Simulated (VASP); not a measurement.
A run of VASP 6.6.1 is set up as follows.

Contents of INCAR:

```
  ALGO = Normal
  EDIFF = 1E-6
  ENCUT = 520
  GGA = PE
  GGA_COMPAT = F
  ISIF = 2
  ISMEAR = -1
  LASPH = T
  LCHARG = F
  LREAL = Auto
  LWAVE = F
  NBANDS = 87
  NELECT = 130.0
  NELM = 120
  PREC = Accurate
  SIGMA = 0.01
```

File KPOINTS:

```
k-points
0
Gamma
  1 1 1
```

The input POSCAR:

```
ZrSi15C15
1.0
   -4.3797050000      4.3797050000     -4.3797050000
    4.3797050000      4.3797050000      4.3797050000
    4.3797050000     -4.3797050000     -4.3797050000
Si Zr C
15 1 15
Direct
   -0.0040416626     -0.0045914802      0.7304744419
    0.0002504043      0.2515723174      0.5027791751
    0.0002477346      0.5023110466      0.2520365035
   -0.0040362437      0.7300062765     -0.0041210183
    0.2521270704     -0.0003078160      0.5027868977
    0.2521243600      0.5023134018      0.0001616335
    0.2484518150      0.7479889379      0.7484564514
    0.5028748371     -0.0003049076      0.2520394317
    0.5028707634      0.2515727520      0.0001640529
    0.5038151735      0.5032606424      0.7551119090
    0.5038078475      0.7546365844      0.5037213715
    0.7305737497     -0.0045929959     -0.0041276612
    0.7485393170      0.2478937063      0.7484520158
    0.7552012470      0.5032624201      0.5037295593
    0.7485430270      0.7479885679      0.2483628923
    0.2204699139      0.2199006054      0.2203790061
   -0.0019705741      0.2520903270      0.7547725044
    0.0017661396      0.5007508442      0.5012156738
   -0.0019677770      0.7543101901      0.2525592062
    0.2526399626     -0.0025233311      0.7547805540
    0.2526735093      0.2521157114      0.5172032893
    0.2526622493      0.5167213952      0.2525760783
    0.2526449436      0.7543132769     -0.0020541747
    0.5012995869      0.0012045531      0.5012124275
    0.5172979969      0.2521198621      0.2525876648
    0.5013022758      0.5007495279      0.0016765185
    0.5006822341      0.7499529542      0.7504199086
    0.7548661621     -0.0025239426      0.2525545712
    0.7548616528      0.2520883754     -0.0020598687
    0.7505095781      0.5001301958      0.7504237969
    0.7505069775      0.7499547532      0.5005953351
```

Potentials or basis: VASP PAW PBE potentials, release 64 (Si, Zr_sv, C).

Launch:

```bash
$ cat potpaw_PBE.64/Si/POTCAR potpaw_PBE.64/Zr_sv/POTCAR potpaw_PBE.64/C/POTCAR > POTCAR
$ mpirun -np 1 vasp_gam > vasp.out
```

Question: What does it give for the largest force?

Answer: 0.034 eV/Å.

Forces on the atoms (eV/Å):
```
Si  -0.001  0.009  0.001
Si  -0.010 -0.001 -0.001
Si  -0.009  0.003  0.002
Si  -0.001 -0.001 -0.008
Si   0.003  0.000  0.010
Si   0.003 -0.009  0.002
Si   0.002  0.004 -0.001
Si   0.000  0.003  0.010
Si  -0.001 -0.010 -0.001
Si  -0.002  0.002  0.004
Si  -0.003 -0.003  0.000
Si   0.009 -0.001  0.001
Si   0.004  0.004  0.000
Si   0.002 -0.002  0.004
Si   0.004  0.002 -0.001
Zr  -0.019 -0.019  0.021
C   -0.002  0.009  0.003
C    0.004  0.006 -0.012
C   -0.006 -0.002 -0.006
C   -0.002  0.006  0.006
C    0.018 -0.020 -0.014
C    0.018  0.018  0.020
C   -0.002 -0.006 -0.006
C    0.005  0.005 -0.009
C   -0.020  0.018 -0.014
C    0.006  0.004 -0.012
C   -0.011  0.000 -0.005
C    0.006 -0.002  0.006
C    0.009 -0.002  0.003
C   -0.001 -0.001  0.003
C    0.000 -0.011 -0.005
```

Caveat: the k points lie up to 1.01 Å⁻¹ apart; the cell carries a net charge on a neutralising background, which shifts energy and pressure.

Time and hardware: the PBE single point behind this (31 atoms in its input) took 78 s of wall time on one MPI rank of AMD EPYC 7R43 (Zen 3). The host was shared with other jobs.
